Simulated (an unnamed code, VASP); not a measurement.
**Si2Mo: VASP beside the unnamed code**

INCAR

```
SYSTEM = Si2Mo
PREC     = Accurate       ! precision mode
ENCUT    = 520            ! plane-wave cutoff, eV
EDIFF    = 1E-7           ! SCF threshold, eV
ISMEAR   = -1             ! smearing method
SIGMA    = 0.08           ! smearing width, eV
LREAL    = .False.        ! projectors in reciprocal space
LASPH    = .True.         ! aspherical terms in the spheres
NELM     = 80             ! most SCF steps
ALGO     = Normal         ! electronic algorithm
ISIF     = 2              ! what is computed and relaxed
LWAVE    = .False.        ! write WAVECAR
LCHARG   = .True.         ! write CHGCAR
GGA      = PS             ! functional
LELF     = .True.         ! ELF
LVHAR    = .True.       
NBANDS   = 18             ! bands
```

KPOINTS

```
regular mesh
0
Gamma
  16 16 16
  0 0 0
```

Contents of POSCAR:

```
Si2Mo
1.0
   -1.6553050000      1.5766950000      3.9305000000
    1.5766950000     -1.6553050000      3.9305000000
    1.6233050000      1.6233050000     -3.9625000000
Si Mo
2 1
Direct
    0.3330000000      0.3330000000      0.0000000000
    0.6670000000      0.6670000000      0.0000000000
    0.0000000000      0.0000000000      0.0000000000
```

Input for the unnamed code:

```yaml
crystal:
  lattice:
    - [-1.655305, 1.576695, 3.9305]
    - [1.576695, -1.655305, 3.9305]
    - [1.623305, 1.623305, -3.9625]
  atoms:
    - { symbol: Si, position: [0.333, 0.333, 0.0] }
    - { symbol: Si, position: [0.667, 0.667, 0.0] }
    - { symbol: Mo, position: [0.0, 0.0, 0.0] }
kpoints:
  mp_grid: { grid: [16, 16, 16] }
  band_path:
    path:
      - [0.0, 0.0, 0.0]
      - [-0.5, -0.5, 0.5]
      - [-0.9257893145, -0.0742106855, 0.5]
      - [-0.0742106855, 0.0742106855, -0.5]
      - [0.0, 0.0, -0.5]
      - [0.0, 0.0, 0.0]
      - [-0.5, 0.5, 0.0]
      - [-0.5, 0.0, 0.0]
      - [0.0, 0.0, 0.0]
    npoints: 5
scf:
  occupations: { method: fermi_dirac, width: 0.08 }
hamiltonian:
  xc: pbesol
  pseudopotentials: { kind: all_electron, lapw: { basis_error: 0.001 } }
output:
  forces: true
  stress: true
  eigenvalues: true
```

Change from the starting cell: equal xy, yz and zx shear strains of -2 %.

Alike in both runs: task single point; functional PBEsol; k mesh 16 × 16 × 16; occupations fermi-dirac, width 0.08 eV; no spin polarisation.

|  | VASP | unnamed code |
| --- | --- | --- |
| version | VASP 6.6.1 | unnamed code |
| potentials or method | VASP PAW PBE potentials, release 64 (Si, Mo_sv), cutoff 520 eV | all-electron LAPW, scalar-relativistic |

```csv
,VASP,unnamed code,unnamed code less VASP
pressure (GPa),-2.1,-2.4,-0.32
"traceless stress, the component that is largest in VASP (GPa)",4.19,4.18,-0.007
rms of the force components (eV/Å),0.150,0.151,+0.0018
```

VASP's potentials were made for PBE, not for PBEsol. Atom by atom the forces differ by 0.002 eV/Å (rms over components). The unnamed code ran all-electron here, and VASP with PAW potentials.

How long it took:

|  | VASP | unnamed code |
| --- | --- | --- |
| wall time | not given | 6.3 min |
| run on | 1 core | 1 thread |
| processor | Intel Xeon 8259CL | Arm Neoverse V1 |
| launch command | `mpirun -np 1 vasp_std > vasp.out` | `dft run input.yaml --threads 1 --pin off --max-ram 4096MiB --backend cpu --events-out ev --progress --plain --runs-dir out` |

Each time is that of a single run on a shared host, so it is rough. A time includes anything else that the run computed. The unnamed code was a development build.
